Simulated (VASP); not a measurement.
Wanted: the native input for a VASP 6.6.1 run.

| Item | Value |
| --- | --- |
| Task | single point |
| Functional | PBE |
| Potentials or basis | VASP PAW PBE potentials, release 64 (Tm_3, B, F), 4f in core |
| Cutoff | 600 eV |
| k mesh | 4 × 4 × 6 |
| Occupations | gaussian, width 0.1 eV |
| Spin | no spin polarisation |
| Dipole correction | no |
| Mended | yes |
| Further INCAR settings | ALGO = Normal; EDIFF = 1e-06; NBANDS = 26 |

The structure of Tm3BF lies in POSCAR:

```
Tm3BF
1.0
    5.3685622500      0.0000000000      0.0000000000
    0.0000000000      5.3685622500      0.0000000000
    0.0000000000      0.0000000000      3.2875050000
Tm B F
3 1 1
Direct
    0.0000000000      0.5000000000      0.0000000000
    0.5000000000      0.0000000000      0.0000000000
    0.0000000000      0.0000000000      0.0000000000
    0.5000000000      0.5000000000      0.5000000000
    0.0000000000      0.0000000000      0.5000000000
```

The cell was built from a structure type or drawn by symmetry, and may not be a known phase.

These files were run (other wordings do the same):

INCAR

```
  PREC = Accurate
  ENCUT = 600
  EDIFF = 1E-6
  ISMEAR = 0
  SIGMA = 0.1
  LREAL = False
  LASPH = True
  NELM = 200
  ALGO = Normal
  ISIF = 2
  LWAVE = False
  LCHARG = False
  GGA = PE
  NBANDS = 26
  GGA_COMPAT = False
  LMAXMIX = 6
```

KPOINTS

```
Automatic mesh
0
Gamma
  4 4 6
```

Potentials or basis: VASP PAW PBE potentials, release 64 (Tm_3, B, F), 4f in core.

Run with:

```console
$ cat potpaw_PBE.64/Tm_3/POTCAR potpaw_PBE.64/B/POTCAR potpaw_PBE.64/F/POTCAR > POTCAR
$ mpirun -np 1 vasp_std > vasp.out
```

It gave:

```json
{
 "Pressure": "60.4 GPa",
 "Band gap on the k mesh": "zero (an odd number of electrons rules out a gap without spin polarisation)"
}
```

Caveat: the cell stands under pressure; spin-orbit coupling is left out, which moves the levels of the heavy elements; the 4f electrons are frozen in the core, so they carry no moment and show no levels; an odd number of electrons without spin polarisation forces a metal; a magnetic or distorted state may lie lower; the run has no spin polarisation.

Run time: 31 s on 1 thread of Intel(R) Xeon(R) 6975P-C (Granite Rapids), on a shared host, peak memory 0.27 GiB.
